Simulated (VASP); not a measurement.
Input of a VASP 6.6.1 run:

File POSCAR:

```
GaN
1.0
    0.0000000000      2.1971630923      2.2535006075
    2.1971630923      0.0000000000      2.2535006075
    2.1971630923      2.1971630923      0.0000000000
Ga N
1 1
Direct
    0.0000000000      0.0000000000      0.0000000000
    0.7500000000      0.7500000000      0.7500000000
```

The input INCAR.step1:

```
ALGO = Normal
EDIFF = 1E-5
ENCUT = 1460
GGA = PE
GGA_COMPAT = False
ISMEAR = 0
LASPH = True
LCHARG = False
LREAL = False
LWAVE = True
NBANDS = 16
NELM = 120
PREC = Accurate
SIGMA = 0.05
```

Contents of INCAR.step2:

```
ALGO = Normal
EDIFF = 1E-6
ENCUT = 1460
GGA_COMPAT = False
ISIF = 2
ISMEAR = 0
ISTART = 1
LASPH = True
LCHARG = False
LMIXTAU = True
LREAL = False
LWAVE = False
METAGGA = R2SCAN
NBANDS = 16
NELM = 120
PREC = Accurate
SIGMA = 0.05
```

The input KPOINTS:

```
k-points
0
Gamma
  10 10 10
```

Potentials or basis: VASP PAW PBE potentials, release 64 (Ga_d, N_h).

The run is started by

```bash
$ cat potpaw_PBE.64/Ga_d/POTCAR potpaw_PBE.64/N_h/POTCAR > POTCAR
$ cp INCAR.step1 INCAR
$ mpirun -np 1 vasp_std > vasp.out
$ cp INCAR.step2 INCAR
$ mpirun -np 1 vasp_std > vasp.out
```

Question: Predict the pressure.

Answer: 10.7 GPa.

Question: What does it give for the band gap on the k mesh?

Answer: 2.41 eV.

Stress tensor (GPa, compression positive):
```
11.80  0.00  0.00
 0.00 11.80  0.00
 0.00  0.00  8.42
```

Caveat: the cell differs from its parent crystal (strain -0.025 along x and y, +0.000 along z); the cell stands under pressure; the PAW data sets were made with another functional, which shifts forces and pressure a little.

Timing: the r2SCAN single point behind this (2 atoms in its input) took 11 min (wall time) on one MPI rank of Intel Xeon Platinum 8259CL (Skylake/Cascade Lake). The host was shared with other jobs, which can slow a run.
